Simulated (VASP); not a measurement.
Set up this calculation in VASP 6.6.1, as the native input.

| Item | Value |
| --- | --- |
| Task | single point |
| Functional | r2SCAN |
| Potentials or basis | VASP PAW PBE potentials, release 64 (Ca_sv, V_sv) |
| Cutoff | 550 eV |
| k mesh | 6 × 6 × 6 |
| Occupations | gaussian, width 0.07 eV |
| Spin | no spin polarisation |
| Hubbard terms | V d U = 3.58 eV |
| Dipole correction | no |
| Further INCAR settings | ALGO = Normal; EDIFF = 1e-06; NBANDS = 18 |

The system is CaV.

```
CELL_PARAMETERS angstrom
0.00000 2.72502 2.72502
2.72502 0.00000 2.72502
2.72502 2.72502 0.00000
ATOMIC_POSITIONS crystal
Ca 0.00000 0.00000 0.00000
V 0.50000 0.50000 0.50000
```

One way to write it, as run:

POSCAR

```
CaV
1.0
    0.0000000000      2.7250170000      2.7250170000
    2.7250170000      0.0000000000      2.7250170000
    2.7250170000      2.7250170000      0.0000000000
Ca V
1 1
Direct
    0.0000000000      0.0000000000      0.0000000000
    0.5000000000      0.5000000000      0.5000000000
```

INCAR.step1

```
SYSTEM = CaV
PREC = Accurate
ENCUT = 550
ISMEAR = 0
SIGMA = 0.07
LREAL = .False.
LASPH = .True.
NELM = 200
LMAXMIX = 4
LDAU = .True.
LDAUTYPE = 2
LDAUL = -1 2
LDAUU = 0 3.58
LDAUJ = 0 0
NBANDS = 18
GGA = PE
ALGO = Normal
EDIFF = 1E-5
LWAVE = .True.
LCHARG = .False.
GGA_COMPAT = .False.
```

INCAR.step2

```
SYSTEM = CaV
PREC = Accurate
ENCUT = 550
EDIFF = 1E-6
ISMEAR = 0
SIGMA = 0.07
LREAL = .False.
LASPH = .True.
NELM = 200
ALGO = Normal
ISIF = 2
LWAVE = .False.
LCHARG = .True.
LMAXMIX = 4
LDAU = .True.
LDAUTYPE = 2
LDAUL = -1 2
LDAUU = 0 3.58
LDAUJ = 0 0
LDAUPRINT = 1
METAGGA = R2SCAN
LMIXTAU = .True.
LELF = .True.
LVHAR = .True.
NBANDS = 18
ISTART = 1
GGA_COMPAT = .False.
```

KPOINTS

```
Automatic mesh
0
Gamma
  6 6 6
  0 0 0
```

Potentials or basis: VASP PAW PBE potentials, release 64 (Ca_sv, V_sv).

Run with:

```bash
$ cat potpaw_PBE.64/Ca_sv/POTCAR potpaw_PBE.64/V_sv/POTCAR > POTCAR
$ cp INCAR.step1 INCAR
$ mpirun -np 1 vasp_std > vasp.out
$ cp INCAR.step2 INCAR
$ mpirun -np 1 vasp_std > vasp.out
```

It gave:

```yaml
Pressure: 17.9 GPa
Band_gap_on_the_k_mesh: zero (an odd number of electrons rules out a gap without spin polarisation)
```

Caveat: the cell stands under pressure; the PAW data sets were made with another functional, which shifts forces and pressure a little; U without spin polarisation on a metal has little footing; the U is typed as a test and isn't derived for this compound.

Wall time 2.9 min on 1 thread of Intel(R) Xeon(R) Processor (Emerald Rapids) (shared host), peak memory 0.17 GiB.
